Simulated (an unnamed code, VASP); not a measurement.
# Two plane-wave programs on GaSb

```
CELL_PARAMETERS angstrom
4.39420 0.00000 0.00000
0.00000 6.21433 0.00000
0.00000 0.00000 24.98546
ATOMIC_POSITIONS crystal
Ga 0.00000 0.05677 0.30106
Ga 0.50000 0.47844 0.36378
Ga 0.00000 0.98470 0.45802
Ga 0.50000 0.48470 0.54198
Ga 0.00000 0.97844 0.63622
Ga 0.50000 0.55677 0.69894
Sb 0.50000 0.26461 0.26926
Sb 0.00000 0.72997 0.36996
Sb 0.50000 0.23551 0.45399
Sb 0.00000 0.73551 0.54601
Sb 0.50000 0.22997 0.63004
Sb 0.00000 0.76461 0.73074
```

Alike in both runs: functional PBE; k mesh 6 × 4 × 1; occupations gaussian, width 0.03 eV; no spin polarisation.

The unnamed code relaxed the structure, and its values are those at the end. VASP's run is a single point on that final structure, the one shown.

|  | VASP | unnamed code |
| --- | --- | --- |
| version | VASP 6.6.1 | unnamed code |
| potentials or method | VASP PAW PBE potentials, release 64 (Ga_d, Sb), cutoff 400 eV | scalar-relativistic, plane waves, PAW |
| valence electrons in the cell | 108 | 168 |

The unnamed code gave:

- gap on the k mesh at the Fermi level (eV): 0.46
- least direct gap on the mesh (eV): 0.53
- rms of the force components (eV/Å): 0.001

Q: Estimate VASP's values.

A: gap on the k mesh at the Fermi level (eV): 0.45; least direct gap on the mesh (eV): 0.53; rms of the force components (eV/Å): 0.008.

The functional is the same, so the differences come from potentials, cutoffs and numerics. VASP's potentials hold 108 valence electrons a cell and the unnamed code's 168, so a difference there can come from the potentials and not from the codes. The unnamed code's warnings: xc potential rough in thin density.

Neither program's run includes spin-orbit coupling.

Cost of the runs:

- unnamed code: 91 s of wall time on 4 threads of an Intel Xeon 6975P-C (Granite Rapids), started by `dft run input.yaml --threads 4 --pin off --max-ram 10240MiB --backend cpu --events-out ev --progress --plain --runs-dir out`.

Each run was timed once on a shared host, so it is rough. The unnamed code's time covers its whole relaxation, of 7 steps. The unnamed code was a development build. These times show the scale of the cost.
